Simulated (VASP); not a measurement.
# Cr (Im-3m) in VASP: single point with PBE+U

Aim: the single point of Cr with PBE+U.

All numbers are computed with VASP 6.6.1; they aren't measurements. Logs are shortened: lines on timing, memory, paths and dates and some standing lists are left out, and cuts for length are marked.

**1. The cell of the first run**

The structure is cubic, space group Im-3m (No. 229). Conventional cell: a = 2.884 Å, b = 2.884 Å, c = 2.884 Å, α = 90.00°, β = 90.00°, γ = 90.00°. Within 3.3 Å of Cr (site symmetry m-3m) lie 14 Cr at 2.50 to 2.88 Å.

**2. Single point, PBE+U, collinear spin, zero start**

File INCAR:

```
  PREC = Accurate
  ENCUT = 500
  EDIFF = 1E-6
  ISMEAR = 0
  SIGMA = 0.1
  LREAL = False
  LASPH = True
  NELM = 200
  ALGO = Normal
  ISIF = 2
  LWAVE = False
  LCHARG = False
  ISPIN = 2
  MAGMOM = 0 0
  LORBIT = 11
  LMAXMIX = 4
  LDAU = True
  LDAUTYPE = 2
  LDAUL = 2
  LDAUU = 2.3
  LDAUJ = 0
  LDAUPRINT = 1
  GGA = PE
  NBANDS = 23
  GGA_COMPAT = False
```

File KPOINTS:

```
regular mesh
0
Gamma
  10 10 10
```

File POSCAR:

```
Cr
1.0
    2.8839000000      0.0000000000      0.0000000000
    0.0000000000      2.8839000000      0.0000000000
    0.0000000000      0.0000000000      2.8839000000
Cr
2
Direct
    0.0000000000      0.0000000000      0.0000000000
    0.5000000000      0.5000000000      0.5000000000
```

Potentials or basis: VASP PAW PBE potentials, release 64 (Cr_pv).

Started as:

```console
$ cat potpaw_PBE.64/Cr_pv/POTCAR > POTCAR
$ mpirun -np 1 vasp_std > vasp.out
```

OUTCAR:

```text
PREC = Accurate
   ENCUT = 500
   EDIFF = 1E-6
   ISMEAR = 0
   LREAL = False
   LASPH = True
   NELM = 200
   ISIF = 2
   ISPIN = 2
   LORBIT = 11
   GGA = PE

 ion  position               nearest neighbor table
   1  0.000  0.000  0.000-   2 2.50   2 2.50   2 2.50   2 2.50   2 2.50   2 2.50   2 2.50   2 2.50

   2  0.500  0.500  0.500-   1 2.50   1 2.50   1 2.50   1 2.50   1 2.50   1 2.50   1 2.50   1 2.50

  LATTYP: Found a simple cubic cell.
 ALAT       =     2.8839000000

  Lattice vectors:

 A1 = (   2.8839000000,   0.0000000000,   0.0000000000)
 A2 = (   0.0000000000,   2.8839000000,   0.0000000000)
 A3 = (   0.0000000000,   0.0000000000,   2.8839000000)

Analysis of symmetry for initial positions (statically):
=====================================================================
 Subroutine PRICEL returns following result:

  LATTYP: Found a body centered cubic cell.
 ALAT       =     2.8839000000
[... 12 lines left out ...]
 Subroutine GETGRP returns: Found 48 space group operations
 (whereof 48 operations were pure point group operations)
 out of a pool of 48 trial point group operations.

The static configuration has the point symmetry O_h .

Analysis of symmetry for dynamics (positions and initial velocities):
=====================================================================
 Subroutine PRICEL returns following result:

  LATTYP: Found a body centered cubic cell.
 ALAT       =     2.8839000000
[... 12 lines left out ...]
 Subroutine GETGRP returns: Found 48 space group operations
 (whereof 48 operations were pure point group operations)
 out of a pool of 48 trial point group operations.

The dynamic configuration has the point symmetry O_h .

Analysis of structural, dynamic, and magnetic symmetry:
=====================================================================
 Subroutine PRICEL returns following result:

  LATTYP: Found a body centered cubic cell.
 ALAT       =     2.8839000000
[... 12 lines left out ...]
 Subroutine GETGRP returns: Found 48 space group operations
 (whereof 48 operations were pure point group operations)
 out of a pool of 48 trial point group operations.

The overall configuration has the point symmetry O_h .

 Subroutine INISYM returns: Found 48 space group operations
 (whereof 48 operations are pure point group operations),
 and found     2 'primitive' translations

----------------------------------------------------------------------------------------

                                     Primitive cell

  volume of cell :      11.9925

  direct lattice vectors                    reciprocal lattice vectors
     1.441950000  1.441950000 -1.441950000     0.346752661  0.346752661  0.000000000
    -1.441950000  1.441950000  1.441950000     0.000000000  0.346752661  0.346752661
     1.441950000 -1.441950000  1.441950000     0.346752661  0.000000000  0.346752661

  length of vectors
     2.497530662  2.497530662  2.497530662     0.490382316  0.490382316  0.490382316

  position of ions in fractional coordinates (direct lattice)
     0.000000000  0.000000000  0.000000000

  ion indices of the primitive-cell ions
   primitive index   ion index
                 1           1

----------------------------------------------------------------------------------------

 KPOINTS: regular mesh

Automatic generation of k-mesh.
 Grid dimensions read from file:
 generate k-points for:   10   10   10
[... 119 lines left out ...]
  0.0000  0.0000 -0.0000 -0.0000  0.2859

spin component  2

  0.5045 -0.0000  0.0000 -0.0000  0.0000
 -0.0000  0.5045 -0.0000  0.0000  0.0000
  0.0000 -0.0000  0.2859 -0.0000 -0.0000
 -0.0000  0.0000 -0.0000  0.5045 -0.0000
  0.0000  0.0000 -0.0000 -0.0000  0.2859

 occupancies and eigenvectors

  o =  0.2859  v =  0.0000  0.0000  0.0000  0.0000  0.0000  0.0000  0.0000  0.0682 -0.0000 -0.9977      0.0000  0.0000  0.0000  0.0000  0.0000  0.0000  0.0000  0.0000  0.0000  0.0000
  o =  0.2859  v =  0.0000  0.0000  0.0000  0.0000  0.0000  0.0000  0.0000 -0.9977 -0.0000 -0.0682      0.0000  0.0000  0.0000  0.0000  0.0000  0.0000  0.0000  0.0000  0.0000  0.0000
  o =  0.2859  v =  0.0000  0.0000  0.0393 -0.0000 -0.9992  0.0000  0.0000  0.0000  0.0000  0.0000      0.0000  0.0000  0.0000  0.0000  0.0000  0.0000  0.0000  0.0000  0.0000  0.0000
  o =  0.2859  v =  0.0000  0.0000  0.9992 -0.0000  0.0393  0.0000  0.0000  0.0000  0.0000  0.0000      0.0000  0.0000  0.0000  0.0000  0.0000  0.0000  0.0000  0.0000  0.0000  0.0000
  o =  0.5045  v =  0.0000  0.0000  0.0000  0.0000  0.0000  0.0000 -0.5289  0.0000  0.8487 -0.0000      0.0000  0.0000  0.0000  0.0000  0.0000  0.0000  0.0000  0.0000  0.0000  0.0000
  o =  0.5045  v =  0.0000  0.0000  0.0000  0.0000  0.0000  0.0000 -0.8487 -0.0000 -0.5289 -0.0000      0.0000  0.0000  0.0000  0.0000  0.0000  0.0000  0.0000  0.0000  0.0000  0.0000
  o =  0.5045  v =  0.0000  0.0000  0.0000  0.0000  0.0000  1.0000  0.0000  0.0000  0.0000  0.0000      0.0000  0.0000  0.0000  0.0000  0.0000  0.0000  0.0000  0.0000  0.0000  0.0000
  o =  0.5045  v =  0.0000 -0.4645  0.0000 -0.8856  0.0000  0.0000  0.0000  0.0000  0.0000  0.0000      0.0000  0.0000  0.0000  0.0000  0.0000  0.0000  0.0000  0.0000  0.0000  0.0000
  o =  0.5045  v =  0.0000 -0.8856  0.0000  0.4645 -0.0000  0.0000  0.0000  0.0000  0.0000  0.0000      0.0000  0.0000  0.0000  0.0000  0.0000  0.0000  0.0000  0.0000  0.0000  0.0000
  o =  0.5045  v =  1.0000  0.0000  0.0000  0.0000  0.0000  0.0000  0.0000  0.0000  0.0000  0.0000      0.0000  0.0000  0.0000  0.0000  0.0000  0.0000  0.0000  0.0000  0.0000  0.0000

atom =   2  type =  1  l = 2

 onsite density matrix

spin component  1

  0.5045 -0.0000  0.0000  0.0000  0.0000
 -0.0000  0.5045  0.0000  0.0000  0.0000
  0.0000  0.0000  0.2859  0.0000  0.0000
  0.0000  0.0000  0.0000  0.5045  0.0000
  0.0000  0.0000  0.0000  0.0000  0.2859

spin component  2

  0.5045 -0.0000  0.0000  0.0000  0.0000
 -0.0000  0.5045  0.0000  0.0000  0.0000
  0.0000  0.0000  0.2859  0.0000  0.0000
  0.0000  0.0000  0.0000  0.5045  0.0000
  0.0000  0.0000  0.0000  0.0000  0.2859

 occupancies and eigenvectors

  o =  0.2859  v =  0.0000  0.0000  0.0000  0.0000  0.0000  0.0000  0.0000 -0.0165  0.0000 -0.9999      0.0000  0.0000  0.0000  0.0000  0.0000  0.0000  0.0000  0.0000  0.0000  0.0000
  o =  0.2859  v =  0.0000  0.0000  0.0000  0.0000  0.0000  0.0000  0.0000 -0.9999  0.0000  0.0165      0.0000  0.0000  0.0000  0.0000  0.0000  0.0000  0.0000  0.0000  0.0000  0.0000
  o =  0.2859  v =  0.0000  0.0000  0.0496  0.0000 -0.9988  0.0000  0.0000  0.0000  0.0000  0.0000      0.0000  0.0000  0.0000  0.0000  0.0000  0.0000  0.0000  0.0000  0.0000  0.0000
  o =  0.2859  v =  0.0000  0.0000  0.9988  0.0000  0.0496  0.0000  0.0000  0.0000  0.0000  0.0000      0.0000  0.0000  0.0000  0.0000  0.0000  0.0000  0.0000  0.0000  0.0000  0.0000
  o =  0.5045  v =  0.0000  0.0000  0.0000  0.0000  0.0000  0.0000 -0.3646  0.0000  0.9312 -0.0000      0.0000  0.0000  0.0000  0.0000  0.0000  0.0000  0.0000  0.0000  0.0000  0.0000
  o =  0.5045  v =  0.0000  0.0000  0.0000  0.0000  0.0000  0.0000 -0.9312 -0.0000 -0.3646  0.0000      0.0000  0.0000  0.0000  0.0000  0.0000  0.0000  0.0000  0.0000  0.0000  0.0000
  o =  0.5045  v =  0.0000  0.0000  0.0000  0.0000  0.0000  1.0000  0.0000  0.0000  0.0000  0.0000      0.0000  0.0000  0.0000  0.0000  0.0000  0.0000  0.0000  0.0000  0.0000  0.0000
  o =  0.5045  v =  0.0000 -0.8104 -0.0000 -0.5859 -0.0000  0.0000  0.0000  0.0000  0.0000  0.0000      0.0000  0.0000  0.0000  0.0000  0.0000  0.0000  0.0000  0.0000  0.0000  0.0000
  o =  0.5045  v =  0.0000 -0.5859  0.0000  0.8104 -0.0000  0.0000  0.0000  0.0000  0.0000  0.0000      0.0000  0.0000  0.0000  0.0000  0.0000  0.0000  0.0000  0.0000  0.0000  0.0000
  o =  0.5045  v =  1.0000  0.0000  0.0000  0.0000  0.0000  0.0000  0.0000  0.0000  0.0000  0.0000      0.0000  0.0000  0.0000  0.0000  0.0000  0.0000  0.0000  0.0000  0.0000  0.0000

 number of electron      23.9999982 magnetization       0.0000012

 Free energy of the ion-electron system (eV)
  ---------------------------------------------------
  ext. energy  EPLUGINS =         0.00000000
  ---------------------------------------------------
  free energy    TOTEN  =       -13.60768225 eV

  energy without entropy =      -13.59986200  energy(sigma->0) =      -13.60377212

 E-fermi :  10.4923     XC(G=0): -13.4654

 val. band max:       10.4921533819   @ k =   0.3000   0.1000   0.0000
 cond. band min:      10.4968397470   @ k =   0.5000   0.1000   0.1000
 fundamental gap:      0.0046863651
 Fermi energy:        10.4922718960

 spin component 1

 k-point     1 :       0.0000    0.0000    0.0000
  band No.  band energies     occupation
      1     -32.9635      1.00000
      2     -32.9635      1.00000
      3     -32.9635      1.00000
      4     -32.4047      1.00000
      5     -32.4047      1.00000
      6     -32.4047      1.00000
[... 1241 lines left out ...]
     22      23.1573      0.00000
     23      28.5119      0.00000

 [... further k-points ...]

------------------------ aborting loop because EDIFF is reached ----------------------------------------

  FORCE on cell =-STRESS in cart. coord.  units (eV):
  Direction    XX          YY          ZZ          XY          YZ          ZX
  --------------------------------------------------------------------------------------
  -------------------------------------------------------------------------------------
  Total       -0.7973655     -0.7973655     -0.7973655      0.0000000      0.0000000     -0.0000000
  in kB      -53.2632190    -53.2632190    -53.2632190      0.0000000      0.0000000     -0.0000000
  external PRESSURE =     -53.2632190 kB  Pullay stress =       0.0000000 kB

 VOLUME and BASIS-vectors are now :
 -----------------------------------------------------------------------------
  energy-cutoff  :      500.00
  volume of cell :       23.99
      direct lattice vectors                 reciprocal lattice vectors
     2.883900000  0.000000000  0.000000000     0.346752661  0.000000000  0.000000000
     0.000000000  2.883900000  0.000000000     0.000000000  0.346752661  0.000000000
     0.000000000  0.000000000  2.883900000     0.000000000  0.000000000  0.346752661

 POSITION                                       TOTAL-FORCE (eV/Angst)
 -----------------------------------------------------------------------------------
      0.00000      0.00000      0.00000         0.000000      0.000000      0.000000
      1.44195      1.44195      1.44195        -0.000000     -0.000000     -0.000000
 -----------------------------------------------------------------------------------
    total drift:                                0.000000      0.000000     -0.000000

  FREE ENERGIE OF THE ION-ELECTRON SYSTEM (eV)
  ---------------------------------------------------
  free  energy   TOTEN  =       -13.6076822462 eV

  energy  without entropy=      -13.5998620009  energy(sigma->0) =      -13.60377212

 total charge

# of ion       s       p       d       tot
------------------------------------------
    1        0.434   6.399   4.138  10.970
    2        0.434   6.399   4.138  10.970
--------------------------------------------------
tot          0.867  12.797   8.275  21.940

 magnetization (x)

# of ion       s       p       d       tot
------------------------------------------
    1       -0.000  -0.000   0.000   0.000
    2       -0.000  -0.000   0.000   0.000
--------------------------------------------------
tot         -0.000  -0.000   0.000   0.000
```

Run time: 40 s. Hardware: 1 thread of Intel Xeon 8481C, shared host; peak memory 0.17 GiB.

Results:

```yaml
Free_energy: -13.6077 eV
Pressure: -5.3 GPa
Band_gap_on_the_k_mesh: zero (filled and empty bands overlap)
Net_moment: 0.00 μB per cell
Valence_electrons_inside_the_program's_atomic_spheres: Cr 10.97
```

Eigenvalues of the final occupation matrices:
```tsv
site	spin	trace	eigenvalues
site 1 d	1	2.09	0.29 0.29 0.50 0.50 0.50
site 1 d	2	2.09	0.29 0.29 0.50 0.50 0.50
site 2 d	1	2.09	0.29 0.29 0.50 0.50 0.50
site 2 d	2	2.09	0.29 0.29 0.50 0.50 0.50
```

Caveat: the cell stands under tension; an empty level that is flat over the whole mesh can mark a ghost state of the potentials, or a narrow d or f band; no moment was typed at the start, so none could form; the U is typed as a test and isn't derived for this compound.
